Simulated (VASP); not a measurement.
# Ge (Cmmm) in VASP: settings compared, part 2 of 2

VASP 6.6.1.

## 4. Single point, PBE0

This run uses another cell than the first one, of 18.43 Å³/atom.

POSCAR

```
Ge
1.0
    1.3686277522     -2.5474293491      0.0000000000
    1.3686277522      2.5474293491      0.0000000000
    0.0000000000      0.0000000000      2.6431496057
Ge
1
Direct
    0.5000000000      0.5000000000      0.0000000000
```

INCAR.step1

```
PREC     = Accurate       # precision mode
ENCUT    = 500            # plane-wave cutoff, eV
EDIFF    = 1E-5           # SCF threshold, eV
ISMEAR   = -1             # smearing method
SIGMA    = 0.05           # smearing width, eV
LREAL    = False          # projectors in reciprocal space
LASPH    = True           # aspherical terms in the spheres
NELM     = 120            # most SCF steps
ALGO     = Normal         # electronic algorithm
ISIF     = 2              # what is computed and relaxed
LWAVE    = True           # write WAVECAR
NBANDS   = 13             # bands
GGA      = PE             # functional
GGA_COMPAT= False        
KPAR     = 8
```

INCAR.step2

```
PREC     = Accurate       # precision mode
ENCUT    = 500            # plane-wave cutoff, eV
EDIFF    = 1E-6           # SCF threshold, eV
ISMEAR   = -1             # smearing method
SIGMA    = 0.05           # smearing width, eV
LREAL    = False          # projectors in reciprocal space
LASPH    = True           # aspherical terms in the spheres
NELM     = 120            # most SCF steps
ALGO     = Normal         # electronic algorithm
ISIF     = 2              # what is computed and relaxed
LWAVE    = False          # write WAVECAR
LCHARG   = True           # write CHGCAR
GGA      = PE             # functional
LHFCALC  = True           # exact exchange
AEXX     = 0.25           # exact-exchange fraction
PRECFOCK = Normal       
LVHAR    = True         
NBANDS   = 13             # bands
ISTART   = 1            
GGA_COMPAT= False        
KPAR     = 8
```

KPOINTS

```
regular mesh
0
Gamma
  6 6 6
```

Potentials or basis: VASP PAW PBE potentials, release 64 (Ge_d).

The run is started by

```bash
> cat potpaw_PBE.64/Ge_d/POTCAR > POTCAR
> cp INCAR.step1 INCAR
> mpirun -np 8 vasp_std > vasp.out
> cp INCAR.step2 INCAR
> mpirun -np 8 vasp_std > vasp.out
```

OUTCAR:

```text
PREC = Accurate
   ENCUT = 500
   EDIFF = 1E-6
   ISMEAR = -1
   LREAL = False
   LASPH = True
   NELM = 120
   ISIF = 2
   GGA = PE
   LHFCALC = True
   AEXX = 0.25
   PRECFOCK = Normal
   ISTART = 1

 ion  position               nearest neighbor table
   1  0.500  0.500  0.000-

  LATTYP: Found a base centered orthorhombic cell.
 ALAT       =     2.7372555044
 B/A-ratio  =     1.8613018368
[... 566 lines left out ...]
      2     -21.6459      2.00000
      3     -21.6045      2.00000
      4     -21.5695      2.00000
      5     -21.5539      2.00000
      6      -3.2148      2.00000
      7       2.3338      2.00000
      8       9.2268      0.00000
      9      14.0595      0.00000
     10      19.8342      0.00000
     11      23.6809      0.00000
     12      25.6125      0.00000
     13      29.2266      0.00000

 [... further k-points ...]
[... 5 lines left out ...]
  --------------------------------------------------------------------------------------
  -------------------------------------------------------------------------------------
  Total        0.1033101     -0.6311123      1.0968654      0.0000000      0.0000000      0.0000000
  in kB        8.9807786    -54.8628025     95.3508775      0.0000000      0.0000000      0.0000000
  external PRESSURE =      16.4896179 kB  Pullay stress =       0.0000000 kB

 VOLUME and BASIS-vectors are now :
 -----------------------------------------------------------------------------
  energy-cutoff  :      500.00
  volume of cell :       18.43
      direct lattice vectors                 reciprocal lattice vectors
     1.368627752 -2.547429349  0.000000000     0.365329432 -0.196276297  0.000000000
     1.368627752  2.547429349  0.000000000     0.365329432  0.196276297  0.000000000
     0.000000000  0.000000000  2.643149606     0.000000000  0.000000000  0.378336511

 POSITION                                       TOTAL-FORCE (eV/Angst)
 -----------------------------------------------------------------------------------
      1.36863      0.00000      0.00000        -0.000000     -0.000000      0.000000
 -----------------------------------------------------------------------------------
    total drift:                               -0.000000     -0.000000      0.000000

  FREE ENERGIE OF THE ION-ELECTRON SYSTEM (eV)
  ---------------------------------------------------
  free  energy   TOTEN  =        -5.4994465091 eV

  energy  without entropy=       -5.4981470964  energy(sigma->0) =       -5.49879680
```

It took 5.8 min on 8 MPI ranks of AMD EPYC 7R43 (Zen 3), shared host; peak memory 0.1 GiB.

What came out:

```yaml
Free_energy: -5.4994 eV
Pressure: 1.6 GPa
Band_gap_on_the_k_mesh: zero (bands 7 and 8 overlap by 12.46 eV)
```

Stress tensor (GPa, compression positive):
```
 0.90  0.00  0.00
 0.00 -5.49  0.00
 0.00  0.00  9.54
```

Levels at points of the mesh, in eV from the Fermi level:
| k point | band 5 | band 6 | band 7 | band 8 | band 9 | band 10 |
| --- | --- | --- | --- | --- | --- | --- |
| (0.00, 0.00, 0.00) | -28.79 | -15.90 | 7.77 | 8.48 | 10.21 | 11.05 |
| (0.50, 0.00, 0.00) | -28.81 | -9.73 | -7.31 | 4.12 | 8.14 | 12.35 |
| (0.50, 0.50, 0.00) | -28.80 | -10.77 | -7.58 | 6.18 | 10.02 | 11.58 |
| (0.00, 0.00, 0.50) | -28.84 | -11.32 | -7.89 | 11.86 | 13.59 | 17.57 |
| (0.50, 0.00, 0.50) | -28.72 | -4.38 | -3.66 | -2.89 | 3.72 | 7.55 |
| (0.50, 0.50, 0.50) | -28.74 | -5.60 | -3.81 | -3.62 | 3.26 | 9.57 |

Caveat: the k points lie up to 0.43 Å⁻¹ apart, too coarse for converged energies and pressures of a metal; the PAW data sets were made with another functional, which shifts forces and pressure a little.

## 5. The runs side by side

```tsv
level	cell	k mesh	cutoff (eV)	screening parameter	second try	gap on the mesh (eV)	pressure (GPa)
HSE06	a = 2.952, b = 2.952, c = 2.698 Å, angles 90.0, 90.0, 123.5°, 1 atom	8 × 8 × 6	520	0.2079 1/Å	-	none	-4.2
PBE0	a = 2.952, b = 2.952, c = 2.698 Å, angles 90.0, 90.0, 123.5°, 1 atom	6 × 6 × 6	500	-	timeout	none	-3.3
PBE0	a = 2.892, b = 2.892, c = 2.643 Å, angles 90.0, 90.0, 123.5°, 1 atom	6 × 6 × 6	500	-	timeout	none	1.6
```

Alike in all rows: task single point; potentials or basis VASP PAW PBE potentials, release 64 (Ge_d); no spin polarisation; smearing fermi-dirac 0.05 eV.

Caveats: all runs use coarse meshes; the PAW data sets were made with another functional, which shifts forces and pressure a little.

Total energies depend on the potentials used, so only differences within one code and one set of settings carry meaning.
